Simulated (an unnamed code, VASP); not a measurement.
# One calculation of SrTiO3, two programs

```
Sr Ti O
1.0
     3.87736    0.00000    0.00000
     0.00000    3.87736    0.00000
     0.00000    0.00000    3.93640
Sr Ti O
1 1 3
Direct
  0.00000 0.00000 0.00000
  0.50000 0.50000 0.50000
  0.00000 0.50000 0.50000
  0.50000 0.00000 0.50000
  0.50000 0.50000 0.00000
```

Alike in both runs: task single point; functional PBE; k mesh 8 × 8 × 8; occupations gaussian, width 0.05 eV; no spin polarisation.

|  | VASP | unnamed code |
| --- | --- | --- |
| version | VASP 6.6.1 | unnamed code |
| potentials or method | VASP PAW PBE potentials, release 64 (Sr_sv, Ti_sv, O) | scalar-relativistic, plane waves, PAW |
| plane-wave cutoff (eV) | 600 | 420 |
| valence electrons in the cell | 40 | 40 |

|  | VASP | unnamed code | unnamed code less VASP |
| --- | --- | --- | --- |
| gap on the k mesh at the Fermi level (eV) | 1.84 | 1.87 | +0.031 |
| pressure (GPa) | 6.1 | 5.6 | -0.47 |
| traceless stress, the component that is largest in VASP (GPa) | -2.47 | -2.44 | +0.036 |

The functional is the same, so the differences come from potentials, cutoffs and numerics.

How long it took:

|  | VASP | unnamed code |
| --- | --- | --- |
| wall time | not given | 1.6 s |
| run on | 1 core | 2 threads |
| processor | virtual AMD Turin | Intel Xeon 6975P-C (Granite Rapids) |
| launch command | `mpirun -np 1 vasp_std > vasp.out` | `dft run input.yaml --threads 2 --pin off --max-ram 5120MiB --backend cpu --events-out ev --progress --plain --runs-dir out` |

Each time is that of a single run on a host shared with other jobs, which can slow it. A run may also have computed things that aren't shown. The unnamed code was a development build.
